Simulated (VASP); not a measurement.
Wanted: the native input for a VASP 6.6.1 run.

```yaml
Task: single point
Functional: r2SCAN
Potentials_or_basis: VASP PAW PBE potentials, release 64 (Fe, O)
Cutoff: 660 eV
k_mesh: 8 × 8 × 8
Occupations: gaussian, width 0.05 eV
Spin: collinear spin, ferromagnetic start
Starting_moments: "[3.91, 0.3] μB"
Hubbard_terms: Fe d U = 1.0 eV
Dipole_correction: no
Further_INCAR_settings: ALGO = Normal; EDIFF = 1e-06; NBANDS = 18
```

The system is FeO.

```xyz
2
Lattice="0.0000 2.1554 2.1554 2.1554 0.0000 2.1554 2.1554 2.1554 0.0000" Properties=species:S:1:pos:R:3 pbc="T T T"
Fe    0.0000    0.0000    0.0000
O     2.1554    2.1554    2.1554
```

These files were run (other wordings do the same):

POSCAR

```
FeO
1.0
    0.0000000000      2.1554001600      2.1554001600
    2.1554001600      0.0000000000      2.1554001600
    2.1554001600      2.1554001600      0.0000000000
Fe O
1 1
Direct
    0.0000000000      0.0000000000      0.0000000000
    0.5000000000      0.5000000000      0.5000000000
```

INCAR.step1

```
SYSTEM = FeO
PREC = Accurate ; ENCUT = 660
ISMEAR = 0 ; SIGMA = 0.05
LREAL = .FALSE. ; LASPH = .TRUE.
NELM = 200 ; ISPIN = 2
MAGMOM = 3.91 0.3 ; LMAXMIX = 4
LDAU = .TRUE. ; LDAUTYPE = 2
LDAUL = 2 -1 ; LDAUU = 1 0
LDAUJ = 0 0 ; NBANDS = 18
GGA = PE ; ALGO = Normal
EDIFF = 1E-5 ; LWAVE = .TRUE.
LCHARG = .FALSE. ; GGA_COMPAT = .FALSE.
```

INCAR.step2

```
SYSTEM = FeO
PREC = Accurate ; ENCUT = 660
EDIFF = 1E-6 ; ISMEAR = 0
SIGMA = 0.05 ; LREAL = .FALSE.
LASPH = .TRUE. ; NELM = 200
ALGO = Normal ; ISIF = 2
LWAVE = .FALSE. ; LCHARG = .FALSE.
ISPIN = 2 ; MAGMOM = 3.91 0.3
LORBIT = 11 ; LMAXMIX = 4
LDAU = .TRUE. ; LDAUTYPE = 2
LDAUL = 2 -1 ; LDAUU = 1 0
LDAUJ = 0 0 ; LDAUPRINT = 1
METAGGA = R2SCAN ; LMIXTAU = .TRUE.
NBANDS = 18 ; ISTART = 1
GGA_COMPAT = .FALSE.
```

KPOINTS

```
regular mesh
0
G
  8 8 8
  0 0 0
```

Potentials or basis: VASP PAW PBE potentials, release 64 (Fe, O).

The run is started by

```bash
$ cat potpaw_PBE.64/Fe/POTCAR potpaw_PBE.64/O/POTCAR > POTCAR
$ cp INCAR.step1 INCAR
$ mpirun -np 1 vasp_std > vasp.out
$ cp INCAR.step2 INCAR
$ mpirun -np 1 vasp_std > vasp.out
```

Results of the run:

| Property | Result |
| --- | --- |
| Pressure | -6.2 GPa |
| Band gap on the k mesh | zero (filled and empty bands overlap) |
| Net moment | 4.00 μB per cell |
| Site moments | Fe +3.73; O +0.26 μB |
| Valence electrons inside the program's atomic spheres | Fe 6.70; O 5.04 |

Caveat: the cell stands under tension; the PAW data sets were made with another functional, which shifts forces and pressure a little; a cell with one magnetic atom can't hold antiferromagnetic order, which such compounds often take.

Run time: 90 s on 1 thread of Intel Xeon 8481C (shared host), peak memory 0.2 GiB.
